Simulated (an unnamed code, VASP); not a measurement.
# NbH2 in VASP and in the unnamed code

```
Nb H
1.0
     0.09223    2.30578    2.30578
     2.30578    0.09223    2.30578
     2.30578    2.30578    0.09223
Nb H
1 2
Direct
  0.00000 0.00000 0.00000
  0.25000 0.25000 0.25000
  0.75000 0.75000 0.75000
```

Alike in both runs: task single point; functional PBEsol; k mesh 16 × 16 × 16; occupations gaussian, width 0.15 eV; no spin polarisation.

```csv
,VASP,unnamed code
version,VASP 6.6.1,unnamed code
potentials or method,"VASP PAW PBE potentials, release 64 (Nb_sv, H)","scalar-relativistic, plane waves, PAW"
plane-wave cutoff (eV),520,520
valence electrons in the cell,15,15
```

|  | VASP | unnamed code | unnamed code less VASP |
| --- | --- | --- | --- |
| gap on the k mesh at the Fermi level (eV) | none | none | - |
| pressure (GPa) | 0.5 | 1.0 | +0.46 |
| traceless stress, the component that is largest in VASP (GPa) | -5.55 | -5.55 | -0.004 |
| rms of the force components (eV/Å) | 0.146 | 0.147 | +0.0003 |

VASP's potentials were made for PBE, not for PBEsol. Atom by atom the forces differ by 0.000 eV/Å (rms over components). A gap of «none» marks a metal or a gap that the smearing closes. The functional is the same, so the differences come from potentials, cutoffs and numerics.

Run times:

- unnamed code: 13 s of wall time on 1 thread of an Arm Neoverse N1, started by `dft run input.yaml --threads 1 --pin off --max-ram 2048MiB --backend cpu --events-out ev --progress --plain --runs-dir out`.

Each run was timed once on a host shared with other jobs, which can slow it. A time includes anything else that the run computed. The unnamed code was a development build. These times show the scale of the cost.
